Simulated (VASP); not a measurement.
A run of VASP 6.6.1:

File INCAR:

```
ALGO = Normal
EDIFF = 1E-7
EDIFFG = -0.08
ENCUT = 500
GGA = PE
GGA_COMPAT = False
IBRION = 2
ISIF = 3
ISMEAR = 0
LASPH = True
LCHARG = False
LREAL = False
LWAVE = False
NELM = 120
NELMIN = 4
NSW = 36
PREC = Accurate
SIGMA = 0.2
```

The input KPOINTS:

```
k-points
0
Gamma
  6 6 3
```

The input POSCAR:

```
SiSn2
1.0
    3.6375563300      0.0000000000      0.0000000000
   -1.8187781700      3.1502161900      0.0000000000
    0.0000000000      0.0000000000      6.3050656000
Si Sn
1 2
Direct
    0.0000000000      0.0000000000      0.0000000000
    0.0000000000      0.0000000000      0.7001257700
    0.0000000000      0.0000000000      0.2998742300
```

Potentials or basis: VASP PAW PBE potentials, release 64 (Si, Sn_d).

The run is started by

```sh
$ cat potpaw_PBE.64/Si/POTCAR potpaw_PBE.64/Sn_d/POTCAR > POTCAR
$ mpirun -np 1 vasp_std > vasp.out
```

Hardware: 1 thread of Intel Xeon 8481C (shared host).

Task: How long does it take, and how much memory?

Result: Run time: 7.3 min on 1 thread of Intel Xeon 8481C, on a shared host, peak memory 0.2 GiB. Counts: scf iterations 274, k points 14, ion steps 25.
